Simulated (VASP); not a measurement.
A run of VASP 6.6.1:

INCAR

```
ALGO     = Normal         # electronic algorithm
EDIFF    = 1E-6           # SCF threshold, eV
ENCUT    = 500            # plane-wave cutoff, eV
GGA      = PE             # functional
GGA_COMPAT= F            
ISIF     = 2              # what is computed and relaxed
ISMEAR   = 0              # smearing method
LASPH    = T              # aspherical terms in the spheres
LCHARG   = F              # write CHGCAR
LREAL    = F              # projectors in reciprocal space
LWAVE    = F              # write WAVECAR
NBANDS   = 16             # bands
NELM     = 120            # most SCF steps
PREC     = Accurate       # precision mode
SIGMA    = 0.01           # smearing width, eV
```

File KPOINTS:

```
k-points
0
Gamma
  8 8 8
```

Contents of POSCAR:

```
GaAs
1.0
    0.0000000000      2.8330831919      2.8330831919
    2.8330831919      0.0000000000      2.8330831919
    2.8330831919      2.8330831919      0.0000000000
Ga As
1 1
Direct
    0.0000000000      0.0000000000      0.0000000000
    0.2500000000      0.2500000000      0.2500000000
```

Potentials or basis: VASP PAW PBE potentials, release 64 (Ga_d, As).

Command:

```bash
$ cat potpaw_PBE.64/Ga_d/POTCAR potpaw_PBE.64/As/POTCAR > POTCAR
$ mpirun -np 1 vasp_std > vasp.out
```

Hardware: 1 thread of Intel(R) Xeon(R) Platinum 8375C CPU @ 2.90GHz (Ice Lake), on a shared host.

Question: Estimate the wall time of this run.

Answer: It took 16 s on 1 thread of Intel(R) Xeon(R) Platinum 8375C CPU @ 2.90GHz (Ice Lake), with other jobs on the host, peak memory 0.17 GiB. Counts: scf iterations 12, k points 29.
